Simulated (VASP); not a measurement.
Here is a VASP 6.6.1 calculation.

Contents of POSCAR:

```
LiSn2
1.0
    5.2341074103      0.0000000000      0.0000000000
   -2.6170537052      4.5328699834      0.0000000000
    0.0000000000      0.0000000000      3.1432210663
Li Sn
1 2
Direct
    0.0000000000      0.0000000000      0.5000000000
    0.3333333333      0.6666666667      0.0000000000
    0.6666666667      0.3333333333      0.0000000000
```

The input INCAR.step1:

```
  PREC = Accurate
  ENCUT = 520
  ISMEAR = 0
  SIGMA = 0.1
  LREAL = False
  LASPH = True
  NELM = 60
  NBANDS = 22
  GGA = PE
  ALGO = Normal
  EDIFF = 1E-4
  LWAVE = True
  LCHARG = False
```

Contents of INCAR.step2:

```
  PREC = Accurate
  ENCUT = 520
  EDIFF = 1E-7
  ISMEAR = 0
  SIGMA = 0.1
  LREAL = False
  LASPH = True
  NELM = 60
  ALGO = Normal
  ISIF = 2
  LWAVE = False
  LCHARG = False
  METAGGA = R2SCAN
  LMIXTAU = True
  NBANDS = 22
  ISTART = 1
```

File KPOINTS:

```
Automatic mesh
0
Gamma
  12 12 14
```

Potentials or basis: VASP PAW PBE potentials, release 64 (Li_sv, Sn_d).

Command:

```console
$ cat potpaw_PBE.64/Li_sv/POTCAR potpaw_PBE.64/Sn_d/POTCAR > POTCAR
$ cp INCAR.step1 INCAR
$ mpirun -np 1 vasp_std > vasp.out
$ cp INCAR.step2 INCAR
$ mpirun -np 1 vasp_std > vasp.out
```

Q: What does it give for the band gap on the k mesh?

A: Zero (an odd number of electrons rules out a gap without spin polarisation).

Caveat: spin-orbit coupling is left out, which moves the levels of the heavy elements.

Run time: the r2SCAN single point behind this (3 atoms in its input) took 10 min (wall time) on one MPI rank of Intel Xeon Platinum 8259CL (Skylake/Cascade Lake). The host was shared with other jobs, which can slow a run.
